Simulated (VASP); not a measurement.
# Nb (Im-3m) in VASP: further runs, part 2 of 2

VASP 6.6.1. Earlier steps stand in the parts before.

### Step 3. Single point, PBE+D3(BJ)

This run uses another cell than the first one, of 18.26 Å³/atom.

Input file INCAR:

```
ALGO     = Normal         # electronic algorithm
EDIFF    = 1E-6           # SCF threshold, eV
ENCUT    = 500            # plane-wave cutoff, eV
GGA      = PE             # functional
GGA_COMPAT= F            
ISIF     = 2              # what is computed and relaxed
ISMEAR   = 0              # smearing method
IVDW     = 12             # dispersion correction
LASPH    = T              # aspherical terms in the spheres
LCHARG   = F              # write CHGCAR
LREAL    = F              # projectors in reciprocal space
LWAVE    = F              # write WAVECAR
NBANDS   = 12             # bands
NELM     = 120            # most SCF steps
PREC     = Accurate       # precision mode
SIGMA    = 0.1            # smearing width, eV
```

Input file KPOINTS:

```
k-points
0
Gamma
  8 8 8
```

Input file POSCAR:

```
Nb
1.0
   -1.6588161900      1.6588161900      1.6588161900
    1.6588161900     -1.6588161900      1.6588161900
    1.6588161900      1.6588161900     -1.6588161900
Nb
1
Direct
    0.0000000000      0.0000000000      0.0000000000
```

Potentials or basis: VASP PAW PBE potentials, release 64 (Nb_sv).

The run is started by

```sh
$ cat potpaw_PBE.64/Nb_sv/POTCAR > POTCAR
$ mpirun -np 1 vasp_std > vasp.out
```

OUTCAR:

```text
EDIFF = 1E-6
   ENCUT = 500
   GGA = PE
   ISIF = 2
   ISMEAR = 0
   IVDW = 12
   LASPH = T
   LREAL = F
   NELM = 120
   PREC = Accurate
 IVDW          = 12

 ion  position               nearest neighbor table
   1  0.000  0.000  0.000-

  LATTYP: Found a body centered cubic cell.
 ALAT       =     3.3176323800

  Lattice vectors:

 A1 = (  -1.6588161900,   1.6588161900,   1.6588161900)
 A2 = (   1.6588161900,  -1.6588161900,   1.6588161900)
 A3 = (   1.6588161900,   1.6588161900,  -1.6588161900)

Analysis of symmetry for initial positions (statically):
=====================================================================
 Subroutine PRICEL returns:
 Original cell was already a primitive cell.

 Routine SETGRP: Setting up the symmetry group for a
 body centered cubic supercell.

 Subroutine GETGRP returns: Found 48 space group operations
 (whereof 48 operations were pure point group operations)
 out of a pool of 48 trial point group operations.

The static configuration has the point symmetry O_h .

Analysis of symmetry for dynamics (positions and initial velocities):
=====================================================================
 Subroutine PRICEL returns:
 Original cell was already a primitive cell.

 Routine SETGRP: Setting up the symmetry group for a
 body centered cubic supercell.

 Subroutine GETGRP returns: Found 48 space group operations
 (whereof 48 operations were pure point group operations)
 out of a pool of 48 trial point group operations.

The dynamic configuration has the point symmetry O_h .

 Subroutine INISYM returns: Found 48 space group operations
 (whereof 48 operations are pure point group operations),
 and found     1 'primitive' translations

----------------------------------------------------------------------------------------

                                     Primitive cell

  volume of cell :      18.2581

  direct lattice vectors                    reciprocal lattice vectors
    -1.658816190  1.658816190  1.658816190     0.000000000  0.301419773  0.301419773
     1.658816190 -1.658816190  1.658816190     0.301419773  0.000000000  0.301419773
     1.658816190  1.658816190 -1.658816190     0.301419773  0.301419773  0.000000000

  length of vectors
     2.873153921  2.873153921  2.873153921     0.426271931  0.426271931  0.426271931

  position of ions in fractional coordinates (direct lattice)
     0.000000000  0.000000000  0.000000000

  ion indices of the primitive-cell ions
   primitive index   ion index
                 1           1

----------------------------------------------------------------------------------------

 KPOINTS: k-points

Automatic generation of k-mesh.
 Grid dimensions read from file:
 generate k-points for:    8    8    8

 Generating k-lattice:

  Cartesian coordinates                     Fractional coordinates (reciprocal lattice)
     0.000000000  0.037677472  0.037677472     0.125000000  0.000000000  0.000000000
     0.037677472  0.000000000  0.037677472     0.000000000  0.125000000  0.000000000
     0.037677472  0.037677472  0.000000000     0.000000000  0.000000000  0.125000000

  Length of vectors
     0.053283991  0.053283991  0.053283991

  Shift w.r.t. Gamma in fractional coordinates (k-lattice)
     0.000000000  0.000000000  0.000000000

 Subroutine IBZKPT returns following result:
 ===========================================

 Found     29 irreducible k-points:

 Following reciprocal coordinates:
            Coordinates               Weight
  0.000000  0.000000  0.000000      1.000000
  0.125000  0.000000  0.000000     12.000000
  0.250000  0.000000  0.000000     12.000000
  0.375000  0.000000  0.000000     12.000000
  0.500000  0.000000  0.000000      6.000000
  0.125000  0.125000  0.000000     24.000000
[... 16 lines left out ...]
 -0.250000  0.250000  0.250000      6.000000
 -0.375000  0.375000  0.250000     24.000000
 [... further k-points ...]
   k-points           NKPTS =     29   k-points in BZ     NKDIM =     29   number of bands    NBANDS=     12
   number of dos      NEDOS =    301   number of ions     NIONS =      1
   total plane-waves  NPLWV =  13824
   dimension x,y,z NGX =    24 NGY =   24 NGZ =   24
   dimension x,y,z NGXF=    48 NGYF=   48 NGZF=   48
   ions per type =               1
   NGX,Y,Z   is equivalent  to a cutoff of  13.89, 13.89, 13.89 a.u.
   NGXF,Y,Z  is equivalent  to a cutoff of  27.77, 27.77, 27.77 a.u.
 SYSTEM =  unknown system
   PREC   = accura    normal or accurate (medium, high low for compatibility)
   ISTART =      0    job   : 0-new  1-cont  2-samecut
   ICHARG =      2    charge: 1-file 2-atom 10-const
   ISPIN  =      1    spin polarized calculation?
   LNONCOLLINEAR =      F non collinear calculations
   LSORBIT =      F    spin-orbit coupling
   LASPH  =      T    aspherical Exc in radial PAW
   ENCUT  =  500.0 eV  36.75 Ry    6.06 a.u.   5.24  5.24  5.24*2*pi/ulx,y,z
   NELM   =    120;   NELMIN=  2; NELMDL= -5     # of ELM steps
   EDIFF  = 0.1E-05   stopping-criterion for ELM
   LREAL  =      F    real-space projection
   EDIFFG = 0.1E-04   stopping-criterion for IOM
   NSW    =      0    number of steps for IOM
   IBRION =     -1    ionic relax: 0-MD 1-quasi-New 2-CG
   NFREE  =      0    steps in history (QN), initial steepest desc. (CG)
   ISIF   =      2    stress and relaxation
   ISYM   =      2    0-nonsym 1-usesym 2-fastsym
   POTIM  = 0.5000    time-step for ionic-motion
   TEBEG  =    0.0;   TEEND  =   0.0 temperature during run
   PSTRESS=    0.0 pullay stress
   NELECT =      13.0000    total number of electrons
   NUPDOWN=      -1.0000    fix difference up-down
   EMIN   =  10.00;   EMAX   =-10.00  energy-range for DOS
   EFERMI =   0.00;   METHOD = LEGACY
   ISMEAR =     0;   SIGMA  =   0.10  broadening in eV -4-tet -1-fermi 0-gaus
   EFERMI_NEDOS =   21; number of points for ismear=-14 and -15
   IALGO  =     38    algorithm
   IMIX   =      4    mixing-type and parameters
     AMIX     =   0.40;   BMIX     =  1.00
     AMIX_MAG =   1.60;   BMIX_MAG =  1.00
  volume/ion in A,a.u.               =      18.26       123.21
  Fermi-wavevector in a.u.,A,eV,Ry     =   1.461855  2.762506 29.075930  2.137021
  Thomas-Fermi vector in A             =   2.578137
   LORBIT       =      0    0 simple, 1 ext, 2 COOP (PROOUT), +10 PAW based schemes
   GGA     = PE    functional components
   LHFCALC =     F    Hartree Fock is set to
   AEXX    =    0.0000 exact exchange contribution
   IVDW    =    12    specifies the selected vdW correction
   LEPSILON=     F    determine dielectric tensor
   LRPA    =     F    only Hartree local field effects (RPA)
 non-spin polarized calculation
 Gauss-broadening in eV      SIGMA  =   0.10
  energy-cutoff  :      500.00
  volume of cell :       18.26
 maximum number of plane-waves:       476
 NGX is ok and might be reduce to    24

 number of electron      12.9999999 magnetization

 Free energy of the ion-electron system (eV)
  ---------------------------------------------------
  ext. energy  EPLUGINS =         0.00000000
  ---------------------------------------------------
  free energy    TOTEN  =       -10.24537676 eV

  energy without entropy =      -10.23874052  energy(sigma->0) =      -10.24205864

 E-fermi :  10.8511     XC(G=0): -12.4340

 val. band max:       10.7895131674   @ k =  -0.2500   0.2500   0.1250
 cond. band min:      10.8799600073   @ k =   0.2500   0.0000   0.0000
 fundamental gap:      0.0904468399
 Fermi energy:        10.8510607252

 k-point     1 :       0.0000    0.0000    0.0000
  band No.  band energies     occupation
      1     -43.4250      2.00000
      2     -18.7487      2.00000
      3     -18.7487      2.00000
      4     -18.7487      2.00000
      5       5.0680      2.00000
      6      11.3445      0.00000
      7      11.3445      0.00000
      8      11.3445      0.00000
      9      14.2096      0.00000
     10      14.2096      0.00000
     11      25.1721      0.00000
     12      25.1721      0.00000
[... 331 lines left out ...]
 k-point    24 :      -0.3750    0.3750    0.2500
  band No.  band energies     occupation
      1     -43.1418      2.00000
      2     -19.7120      2.00000
      3     -19.3410      2.00000
      4     -19.2253      2.00000
      5       8.6444      2.00000
      6       9.1522      2.00000
      7      11.9304      0.00000
      8      12.6712      0.00000
      9      15.3743      0.00000
     10      16.7011      0.00000
     11      24.5875      0.00000
     12      26.4212      0.00000

 [... further k-points ...]

------------------------ aborting loop because EDIFF is reached ----------------------------------------

 Edisp (eV)   -0.72530

 E8    (eV) :    -0.3521

  FORCE on cell =-STRESS in cart. coord.  units (eV):
  Direction    XX          YY          ZZ          XY          YZ          ZX
  --------------------------------------------------------------------------------------
  -------------------------------------------------------------------------------------
  Total      -0.88773    -0.88773    -0.88773    -0.00000     0.00000    -0.00000
  in kB     -77.90007   -77.90007   -77.90007    -0.00000     0.00000    -0.00000
  external pressure =      -77.90 kB  Pullay stress =        0.00 kB

 VOLUME and BASIS-vectors are now :
 -----------------------------------------------------------------------------
  energy-cutoff  :      500.00
  volume of cell :       18.26
      direct lattice vectors                 reciprocal lattice vectors
    -1.658816190  1.658816190  1.658816190     0.000000000  0.301419773  0.301419773
     1.658816190 -1.658816190  1.658816190     0.301419773  0.000000000  0.301419773
     1.658816190  1.658816190 -1.658816190     0.301419773  0.301419773  0.000000000

 POSITION                                       TOTAL-FORCE (eV/Angst)
 -----------------------------------------------------------------------------------
      0.00000      0.00000      0.00000        -0.000000     -0.000000      0.000000
 -----------------------------------------------------------------------------------
    total drift:                                0.000000      0.000000     -0.000000

  FREE ENERGIE OF THE ION-ELECTRON SYSTEM (eV)
  ---------------------------------------------------
  free  energy   TOTEN  =       -10.9706723408 eV

  energy  without entropy=      -10.9640361033  energy(sigma->0) =      -10.96735422
```

Run time: 5.4 s. Hardware: 1 thread of Intel Xeon 8481C, shared host; peak memory 0.15 GiB.

Results:

```
Free energy                : -10.9707 eV
Pressure                   : -7.8 GPa
Band gap on the k mesh     : zero (an odd number of electrons rules out a gap without spin polarisation)
Dispersion energy per atom : -0.725 eV
```

Levels at points of the mesh, in eV from the Fermi level:
| k point | band 4 | band 5 | band 6 | band 7 | band 8 | band 9 |
| --- | --- | --- | --- | --- | --- | --- |
| (0.00, 0.00, 0.00) | -29.60 | -5.78 | 0.49 | 0.49 | 0.49 | 3.36 |
| (0.50, 0.00, 0.00) | -29.61 | -3.53 | -1.49 | 2.35 | 3.38 | 4.05 |
| (0.50, 0.50, 0.50) | -30.49 | -3.51 | -3.51 | 5.63 | 5.63 | 5.63 |

Caveat: the cell stands under tension.

### Step 4. Relaxation of cell and atoms, PBE+D3(BJ)

This run uses another cell than the first one, of 18.26 Å³/atom.

Input file INCAR:

```
ALGO = Normal
EDIFF = 1E-7
EDIFFG = -0.002
ENCUT = 500
GGA = PE
GGA_COMPAT = F
IBRION = 2
ISIF = 3
ISMEAR = 0
IVDW = 12
LASPH = T
LCHARG = F
LREAL = F
LWAVE = F
NELM = 120
NELMIN = 4
NSW = 100
PREC = Accurate
SIGMA = 0.1
```

Input file KPOINTS:

```
k-points
0
Gamma
  18 18 18
```

POSCAR is that of step 3.

The run is started by

```sh
$ cat potpaw_PBE.64/Nb_sv/POTCAR > POTCAR
$ mpirun -np 1 vasp_std > vasp.out
```

Wall time 68 s (1 thread of Intel Xeon 8481C, shared host); peak memory 0.19 GiB.

It converged, with:

| Quantity | Value |
| --- | --- |
| Free energy | -10.9669 eV |
| Relaxed volume | 17.40 Å³/atom |
| Relaxed cell | a = 2.827 Å, b = 2.827 Å, c = 2.827 Å, α = 109.47°, β = 109.47°, γ = 109.47° |
| Space group after relaxing (to 0.1 Å) | Im-3m (No. 229) |
| Energy gained by relaxing | 22.3 meV/atom |
| Ionic steps | 7 |
| Pressure after relaxing | 0.0 GPa |
| Band gap on the k mesh | zero (an odd number of electrons rules out a gap without spin polarisation) |
| Dispersion energy per atom | -0.763 eV |

The path:
| step | energy change (eV) | largest force (eV/Å) | pressure (GPa) | volume (Å³) |
| --- | --- | --- | --- | --- |
| 1 | 0.0000 | 0.0000 | -8.01 | 18.26 |
| 2 | 0.0545 | 0.0000 | 18.14 | 15.95 |
| 3 | -0.0223 | 0.0000 | -0.23 | 17.42 |
| 4 | -0.0223 | 0.0000 | -0.02 | 17.40 |
| 5 | -0.0223 | 0.0000 | 0.15 | 17.38 |
| 6 | -0.0223 | 0.0000 | -0.23 | 17.42 |
| 7 | -0.0223 | 0.0000 | 0.00 | 17.40 |

Final structure:
```
Nb
1.0
    -1.63232    1.63232    1.63232
     1.63232   -1.63232    1.63232
     1.63232    1.63232   -1.63232
Nb
1
Direct
  0.00000 0.00000 0.00000
```

Levels at points of the mesh, in eV from the Fermi level:
```tsv
k point	band 2	band 3	band 4	band 5	band 6	band 7	band 8	band 9	band 10
(0.00, 0.00, 0.00)	-29.54	-29.54	-29.54	-6.00	0.36	0.36	0.36	3.39	3.39
(0.50, 0.00, 0.00)	-31.05	-30.01	-29.55	-3.86	-1.75	2.47	3.45	4.16	6.67
(0.50, 0.50, 0.50)	-30.56	-30.56	-30.56	-3.92	-3.92	5.86	5.86	5.86	9.39
```

### Step 5. Overview

```csv
task,cell,k mesh,gap on the mesh (eV),pressure (GPa)
single point,"a = 2.829 Å, angles 109.5°, 1 atom",18 × 18 × 18,none,-0.4
single point,"a = 2.873 Å, angles 109.5°, 1 atom",8 × 8 × 8,none,-7.8
relaxation of cell and atoms,"relaxed from a = 2.873 Å, angles 109.5°, 1 atom",18 × 18 × 18,none,0.0
```

Alike in all rows: level PBE+D3(BJ); potentials or basis VASP PAW PBE potentials, release 64 (Nb_sv); no spin polarisation; cutoff (eV) 500; smearing gaussian 0.1 eV.

Caveats: the cell stands under tension (at least some runs).

Absolute energies hang on the potentials; compare differences alone.

The gap in the log of VASP goes by the Fermi energy; the results here count the filled bands.